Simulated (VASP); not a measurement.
# SnO3 in VASP: notebook

Runs on SnO3. Level: PBE. Tasks: single point, relaxation of cell and atoms.

All numbers are computed with VASP 6.6.1; they aren't measurements. Logs are shortened: lines on timing, memory, paths and dates and some standing lists are left out, and cuts for length are marked.

## Step 1: The cell of the first run

The typed cell holds 8 atoms: a = 4.421 Å, b = 4.421 Å, c = 4.421 Å, α = 89.98°, β = 89.98°, γ = 89.98°.

The cell was generated, and may not be a known phase.

## Step 2: Single point, PBE

INCAR reads:

```
SYSTEM = SnO3
ALGO = Normal
EDIFF = 1E-6
ENCUT = 600
GGA = PE
GGA_COMPAT = .False.
ISIF = 2
ISMEAR = 0
LASPH = .True.
LCHARG = .False.
LREAL = .False.
LWAVE = .False.
NBANDS = 42
NELM = 120
PREC = Accurate
SIGMA = 0.2
```

KPOINTS reads:

```
k-points
0
Gamma
  4 4 4
  0 0 0
```

POSCAR reads:

```
SnO3
1.0
    3.1256887574      1.8046172441      2.5536865702
   -3.1256887574      1.8046172441      2.5536865702
    0.0000000000     -3.6092344924      2.5536865672
Sn O
2 6
Direct
    0.2500390439      0.2500390439      0.2500390439
    0.7499609561      0.7499609561      0.7499609561
    0.7499881225      0.2499641852      0.7499881225
    0.7499881225      0.7499881225      0.2499641852
    0.2499641852      0.7499881225      0.7499881225
    0.2500118775      0.7500358148      0.2500118775
    0.7500358148      0.2500118775      0.2500118775
    0.2500118775      0.2500118775      0.7500358148
```

Potentials or basis: VASP PAW PBE potentials, release 64 (Sn_d, O).

Command:

```sh
$ cat potpaw_PBE.64/Sn_d/POTCAR potpaw_PBE.64/O/POTCAR > POTCAR
$ mpirun -np 1 vasp_std > vasp.out
```

OUTCAR:

```text
SYSTEM = SnO3
   EDIFF = 1E-6
   ENCUT = 600
   GGA = PE
   ISIF = 2
   ISMEAR = 0
   LASPH = .True.
   LREAL = .False.
   NELM = 120
   PREC = Accurate

 ion  position               nearest neighbor table
   1  0.250  0.250  0.250-   8 2.21   7 2.21   6 2.21   8 2.21   6 2.21   7 2.21
   2  0.750  0.750  0.750-   4 2.21   3 2.21   5 2.21   4 2.21   5 2.21   3 2.21
   3  0.750  0.250  0.750-   2 2.21   2 2.21
   4  0.750  0.750  0.250-   2 2.21   2 2.21
   5  0.250  0.750  0.750-   2 2.21   2 2.21
   6  0.250  0.750  0.250-   1 2.21   1 2.21
   7  0.750  0.250  0.250-   1 2.21   1 2.21
   8  0.250  0.250  0.750-   1 2.21   1 2.21

  LATTYP: Found a trigonal (rhomboedric) cell.
 ALAT       =     4.4212994362
 COS(alpha) =     0.0004106985

  Lattice vectors:

 A1 = (   3.1256887574,   1.8046172441,   2.5536865702)
 A2 = (  -3.1256887574,   1.8046172441,   2.5536865702)
 A3 = (   0.0000000000,  -3.6092344924,   2.5536865672)

Analysis of symmetry for initial positions (statically):
=====================================================================
 Subroutine PRICEL returns:
 Original cell was already a primitive cell.

 Routine SETGRP: Setting up the symmetry group for a
 trigonal (rhombohedral) supercell.

 Subroutine GETGRP returns: Found 12 space group operations
 (whereof 12 operations were pure point group operations)
 out of a pool of 12 trial point group operations.

The static configuration has the point symmetry D_3d.

Analysis of symmetry for dynamics (positions and initial velocities):
=====================================================================
 Subroutine PRICEL returns:
 Original cell was already a primitive cell.

 Routine SETGRP: Setting up the symmetry group for a
 trigonal (rhombohedral) supercell.

 Subroutine GETGRP returns: Found 12 space group operations
 (whereof 12 operations were pure point group operations)
 out of a pool of 12 trial point group operations.

The dynamic configuration has the point symmetry D_3d.

 Subroutine INISYM returns: Found 12 space group operations
 (whereof 12 operations are pure point group operations),
 and found     1 'primitive' translations

----------------------------------------------------------------------------------------

                                     Primitive cell

  volume of cell :      86.4270

  direct lattice vectors                    reciprocal lattice vectors
     3.125688757  1.804617244  2.553686570     0.159964743  0.092355688  0.130530245
    -3.125688757  1.804617244  2.553686570    -0.159964743  0.092355688  0.130530245
     0.000000000 -3.609234492  2.553686567     0.000000000 -0.184711375  0.130530245

  length of vectors
     4.421299436  4.421299436  4.421299436     0.226177888  0.226177888  0.226177888

  position of ions in fractional coordinates (direct lattice)
     0.250039044  0.250039044  0.250039044
     0.749960956  0.749960956  0.749960956
     0.749988122  0.249964185  0.749988122
     0.749988122  0.749988122  0.249964185
     0.249964185  0.749988122  0.749988122
     0.250011878  0.750035815  0.250011878
     0.750035815  0.250011878  0.250011878
     0.250011878  0.250011878  0.750035815

  ion indices of the primitive-cell ions
   primitive index   ion index
                 1           1
                 2           2
                 3           3
                 4           4
                 5           5
                 6           6
                 7           7
                 8           8

----------------------------------------------------------------------------------------

 KPOINTS: k-points

Automatic generation of k-mesh.
 Grid dimensions read from file:
 generate k-points for:    4    4    4

 Generating k-lattice:

  Cartesian coordinates                     Fractional coordinates (reciprocal lattice)
     0.039991186  0.023088922  0.032632561     0.250000000 -0.000000000 -0.000000000
    -0.039991186  0.023088922  0.032632561    -0.000000000  0.250000000 -0.000000000
     0.000000000 -0.046177844  0.032632561     0.000000000  0.000000000  0.250000000

  Length of vectors
     0.056544472  0.056544472  0.056544472

  Shift w.r.t. Gamma in fractional coordinates (k-lattice)
     0.000000000  0.000000000  0.000000000

 Subroutine IBZKPT returns following result:
 ===========================================

 Found     13 irreducible k-points:

 Following reciprocal coordinates:
            Coordinates               Weight
  0.000000  0.000000  0.000000      1.000000
  0.250000 -0.000000  0.000000      6.000000
  0.500000 -0.000000  0.000000      3.000000
  0.250000  0.250000  0.000000      6.000000
  0.500000  0.250000  0.000000     12.000000
 -0.250000  0.250000  0.000000      6.000000
  0.500000  0.500000  0.000000      3.000000
  0.250000  0.250000  0.250000      2.000000
  0.500000  0.250000  0.250000      6.000000
 -0.250000  0.250000  0.250000      6.000000
  0.500000  0.500000  0.250000      6.000000
 -0.250000  0.500000  0.250000      6.000000
  0.500000  0.500000  0.500000      1.000000
   k-points           NKPTS =     13   k-points in BZ     NKDIM =     13   number of bands    NBANDS=     42
   number of dos      NEDOS =    301   number of ions     NIONS =      8
   total plane-waves  NPLWV =  46656
   dimension x,y,z NGX =    36 NGY =   36 NGZ =   36
   dimension x,y,z NGXF=    72 NGYF=   72 NGZF=   72
   ions per type =               2   6
   NGX,Y,Z   is equivalent  to a cutoff of  13.54, 13.54, 13.54 a.u.
   NGXF,Y,Z  is equivalent  to a cutoff of  27.07, 27.07, 27.07 a.u.
 SYSTEM =  SnO3
   PREC   = accura    normal or accurate (medium, high low for compatibility)
   ISTART =      0    job   : 0-new  1-cont  2-samecut
   ICHARG =      2    charge: 1-file 2-atom 10-const
   ISPIN  =      1    spin polarized calculation?
   LNONCOLLINEAR =      F non collinear calculations
   LSORBIT =      F    spin-orbit coupling
   LASPH  =      T    aspherical Exc in radial PAW
   ENCUT  =  600.0 eV  44.10 Ry    6.64 a.u.   8.83  8.83  8.83*2*pi/ulx,y,z
   NELM   =    120;   NELMIN=  2; NELMDL= -5     # of ELM steps
   EDIFF  = 0.1E-05   stopping-criterion for ELM
   LREAL  =      F    real-space projection
   EDIFFG = 0.1E-04   stopping-criterion for IOM
   NSW    =      0    number of steps for IOM
   IBRION =     -1    ionic relax: 0-MD 1-quasi-New 2-CG
   NFREE  =      0    steps in history (QN), initial steepest desc. (CG)
   ISIF   =      2    stress and relaxation
   ISYM   =      2    0-nonsym 1-usesym 2-fastsym
   POTIM  = 0.5000    time-step for ionic-motion
   TEBEG  =    0.0;   TEEND  =   0.0 temperature during run
   PSTRESS=    0.0 pullay stress
   NELECT =      64.0000    total number of electrons
   NUPDOWN=      -1.0000    fix difference up-down
   EMIN   =  10.00;   EMAX   =-10.00  energy-range for DOS
   EFERMI =   0.00;   METHOD = LEGACY
   ISMEAR =     0;   SIGMA  =   0.20  broadening in eV -4-tet -1-fermi 0-gaus
   EFERMI_NEDOS =   21; number of points for ismear=-14 and -15
   IALGO  =     38    algorithm
   IMIX   =      4    mixing-type and parameters
     AMIX     =   0.40;   BMIX     =  1.00
     AMIX_MAG =   1.60;   BMIX_MAG =  1.00
  volume/ion in A,a.u.               =      10.80        72.90
  Fermi-wavevector in a.u.,A,eV,Ry     =   1.481102  2.798877 29.846594  2.193663
  Thomas-Fermi vector in A             =   2.595054
   LORBIT       =      0    0 simple, 1 ext, 2 COOP (PROOUT), +10 PAW based schemes
   GGA     = PE    functional components
   LHFCALC =     F    Hartree Fock is set to
   AEXX    =    0.0000 exact exchange contribution
   IVDW    =     0    specifies the selected vdW correction
   LEPSILON=     F    determine dielectric tensor
   LRPA    =     F    only Hartree local field effects (RPA)
 non-spin polarized calculation
 Gauss-broadening in eV      SIGMA  =   0.20
  energy-cutoff  :      600.00
  volume of cell :       86.43
 maximum number of plane-waves:      2909
   NGX = 17   NGY = 17   NGZ = 17

 number of electron      63.9999943 magnetization

 Free energy of the ion-electron system (eV)
  ---------------------------------------------------
  ext. energy  EPLUGINS =         0.00000000
  ---------------------------------------------------
  free energy    TOTEN  =       -37.94625330 eV

  energy without entropy =      -37.73026473  energy(sigma->0) =      -37.83825902

 E-fermi :   6.9239     XC(G=0): -11.7302

 val. band max:        6.9215552923   @ k =  -0.2500   0.2500   0.0000
 cond. band min:       6.9908159073   @ k =   0.2500   0.2500   0.2500
 fundamental gap:      0.0692606150
 Fermi energy:         6.9239237998

 k-point     1 :       0.0000    0.0000    0.0000
  band No.  band energies     occupation
      1     -15.2285      2.00000
      2     -15.2285      2.00000
      3     -15.0045      2.00000
      4     -15.0045      2.00000
      5     -14.7482      2.00000
      6     -14.7482      2.00000
[... 34 lines left out ...]
     41      15.8418      0.00000
     42      15.8456      0.00000

 k-point     2 :       0.2500   -0.0000    0.0000
  band No.  band energies     occupation
      1     -15.1911      2.00000
      2     -15.1263      2.00000
      3     -15.0329      2.00000
      4     -14.9525      2.00000
      5     -14.7453      2.00000
      6     -14.7451      2.00000
[... 34 lines left out ...]
     41      15.3707      0.00000
     42      15.7310      0.00000

 k-point     3 :       0.5000   -0.0000    0.0000
  band No.  band energies     occupation
      1     -15.1075      2.00000
      2     -15.1074      2.00000
      3     -14.9621      2.00000
      4     -14.9621      2.00000
      5     -14.7336      2.00000
      6     -14.7335      2.00000
[... 34 lines left out ...]
     41      15.0870      0.00000
     42      15.0880      0.00000

 k-point     4 :       0.2500    0.2500    0.0000
  band No.  band energies     occupation
      1     -15.1333      2.00000
      2     -15.0546      2.00000
      3     -15.0172      2.00000
      4     -14.9234      2.00000
      5     -14.7564      2.00000
      6     -14.7441      2.00000
[... 349 lines left out ...]
     41      13.6768      0.00000
     42      13.6789      0.00000

 k-point    12 :      -0.2500    0.5000    0.2500
  band No.  band energies     occupation
      1     -14.9852      2.00000
      2     -14.9852      2.00000
      3     -14.8958      2.00000
      4     -14.8958      2.00000
      5     -14.7586      2.00000
      6     -14.7586      2.00000
[... 34 lines left out ...]
     41      14.2533      0.00000
     42      14.2540      0.00000

 k-point    13 :       0.5000    0.5000    0.5000
  band No.  band energies     occupation
      1     -14.8341      2.00000
      2     -14.8341      2.00000
      3     -14.8341      2.00000
      4     -14.8341      2.00000
      5     -14.7477      2.00000
      6     -14.7477      2.00000
[... 34 lines left out ...]
     41      12.1195      0.00000
     42      12.1218      0.00000

------------------------ aborting loop because EDIFF is reached ----------------------------------------

  FORCE on cell =-STRESS in cart. coord.  units (eV):
  Direction    XX          YY          ZZ          XY          YZ          ZX
  --------------------------------------------------------------------------------------
  -------------------------------------------------------------------------------------
  Total        0.0730068      0.0730068      0.0567852      0.0000000      0.0000000      0.0000000
  in kB        1.3533945      1.3533945      1.0526795      0.0000000      0.0000000      0.0000000
  external PRESSURE =       1.2531562 kB  Pullay stress =       0.0000000 kB

 VOLUME and BASIS-vectors are now :
 -----------------------------------------------------------------------------
  energy-cutoff  :      600.00
  volume of cell :       86.43
      direct lattice vectors                 reciprocal lattice vectors
     3.125688757  1.804617244  2.553686570     0.159964743  0.092355688  0.130530245
    -3.125688757  1.804617244  2.553686570    -0.159964743  0.092355688  0.130530245
     0.000000000 -3.609234492  2.553686567     0.000000000 -0.184711375  0.130530245

 POSITION                                       TOTAL-FORCE (eV/Angst)
 -----------------------------------------------------------------------------------
      0.00000     -0.00000      1.91556         0.000000      0.000000     -0.001302
      0.00000     -0.00000      5.74550         0.000000     -0.000000      0.001302
      1.56292     -0.90235      4.46880         0.000443     -0.000255      0.000938
      0.00000      1.80470      4.46880         0.000000      0.000511      0.000938
     -1.56292     -0.90235      4.46880        -0.000443     -0.000255      0.000938
     -1.56292      0.90235      3.19226        -0.000443      0.000255     -0.000938
      1.56292      0.90235      3.19226         0.000443      0.000255     -0.000938
      0.00000     -1.80470      3.19226         0.000000     -0.000511     -0.000938
 -----------------------------------------------------------------------------------
    total drift:                                0.000000     -0.000000      0.000000

  FREE ENERGIE OF THE ION-ELECTRON SYSTEM (eV)
  ---------------------------------------------------
  free  energy   TOTEN  =       -37.9462533032 eV

  energy  without entropy=      -37.7302647337  energy(sigma->0) =      -37.83825902
```

It took 83 s on 1 thread of Intel Xeon 8481C, shared host; peak memory 0.22 GiB.

Results:

- Free energy: -37.9463 eV
- Pressure: 0.1 GPa
- Band gap on the k mesh: zero (bands 32 and 33 overlap by 2.86 eV)

Levels at points of the mesh, in eV from the Fermi level:
| k point | band 28 | band 29 | band 30 | band 31 | band 32 | band 33 | band 34 | band 35 | band 36 | band 37 |
| --- | --- | --- | --- | --- | --- | --- | --- | --- | --- | --- |
| (0.00, 0.00, 0.00) | -3.19 | -2.95 | -2.22 | 0.74 | 0.74 | 0.74 | 0.92 | 0.92 | 0.92 | 8.68 |
| (0.50, 0.00, 0.00) | -2.40 | -2.08 | -2.08 | 0.86 | 0.86 | 0.86 | 0.86 | 1.18 | 1.18 | 6.43 |
| (0.50, 0.50, 0.00) | -2.29 | -2.25 | -2.25 | -1.62 | -1.62 | 0.89 | 0.89 | 3.04 | 3.04 | 5.01 |
| (0.50, 0.50, 0.50) | -2.57 | -2.01 | -2.01 | -2.01 | -2.01 | -2.01 | -2.01 | 4.63 | 4.63 | 5.19 |

Caveat: spin-orbit coupling is left out, which moves the levels of the heavy elements.

(Continued in part 2 of 2.)

The gap in the log of VASP goes by the Fermi energy; the results here count the filled bands.